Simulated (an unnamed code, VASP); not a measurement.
**Cu3O2: VASP beside the unnamed code**

The input INCAR:

```
SYSTEM = Cu3O2
  PREC = Accurate
  ENCUT = 820
  EDIFF = 1E-6
  ISMEAR = 0
  SIGMA = 0.15
  LREAL = .FALSE.
  LASPH = .TRUE.
  NELM = 120
  ALGO = Normal
  ISIF = 2
  LWAVE = .FALSE.
  LCHARG = .TRUE.
  GGA = CA
  LELF = .TRUE.
  LVHAR = .TRUE.
  NBANDS = 42
  GGA_COMPAT = .FALSE.
```

The input KPOINTS:

```
Automatic mesh
0
G
  14 14 14
  0 0 0
```

POSCAR

```
Cu3O2
1.0
   -1.9354500000      1.9354500000      3.5884925292
    1.9354500000     -1.9354500000      3.5884925292
    1.9354500000      1.9354500000     -3.5884925292
Cu O
3 2
Direct
    0.2500000000      0.7500000000      0.5000000000
    0.7500000000      0.2500000000      0.5000000000
    0.0000000000      0.0000000000      0.0000000000
    0.0000000000      0.5000000000      0.5000000000
    0.5000000000      0.0000000000      0.5000000000
```

Input for the unnamed code:

```yaml
crystal:
  lattice:
    - [-1.93545, 1.93545, 3.5884925292]
    - [1.93545, -1.93545, 3.5884925292]
    - [1.93545, 1.93545, -3.5884925292]
  atoms:
    - { symbol: Cu, position: [0.25, 0.75, 0.5] }
    - { symbol: Cu, position: [0.75, 0.25, 0.5] }
    - { symbol: Cu, position: [0.0, 0.0, 0.0] }
    - { symbol: O, position: [0.0, 0.5, 0.5] }
    - { symbol: O, position: [0.5, 0.0, 0.5] }
basis:
  ecutwfc: 520.0
kpoints:
  mp_grid: { grid: [14, 14, 14] }
hamiltonian:
  xc: lda
  pseudopotentials: { kind: paw, paw: { folder: soft_1 } }
scf:
  occupations: { method: gaussian, width: 0.15 }
output:
  forces: true
  stress: true
  eigenvalues: true
```

Alike in both runs: task single point; functional LDA; k mesh 14 × 14 × 14; occupations gaussian, width 0.15 eV; no spin polarisation.

|  | VASP | unnamed code |
| --- | --- | --- |
| version | VASP 6.6.1 | unnamed code |
| potentials or method | VASP PAW LDA potentials, release 64 (Cu_sv_GW, O) | scalar-relativistic, plane waves, PAW |
| plane-wave cutoff (eV) | 820 | 520 |
| valence electrons in the cell | 69 | 69 |

The unnamed code gave:

- gap on the k mesh at the Fermi level (eV): none
- pressure (GPa): 2.6
- traceless stress, the component that is largest in VASP (GPa): -0.61

**Question.** What did VASP give for the same quantities?

**Answer.** gap on the k mesh at the Fermi level (eV): none; pressure (GPa): 2.7; traceless stress, the component that is largest in VASP (GPa): 0.44.

The unnamed code warns that its potentials were made for another functional, while VASP's fit it. LDA's correlation is that of Perdew and Zunger in VASP and of Perdew and Wang (1992) in the unnamed code. A gap of «none» marks a metal or a gap that the smearing closes.

Run times:

- unnamed code: 28 s of wall time on 4 threads of an Arm Neoverse N1, started by `dft run input.yaml --threads 4 --pin off --max-ram 8192MiB --backend cpu --events-out ev --progress --plain --runs-dir out`.

Each time is that of a single run on a shared host, so it is rough. A time includes anything else that the run computed. The unnamed code was a development build.
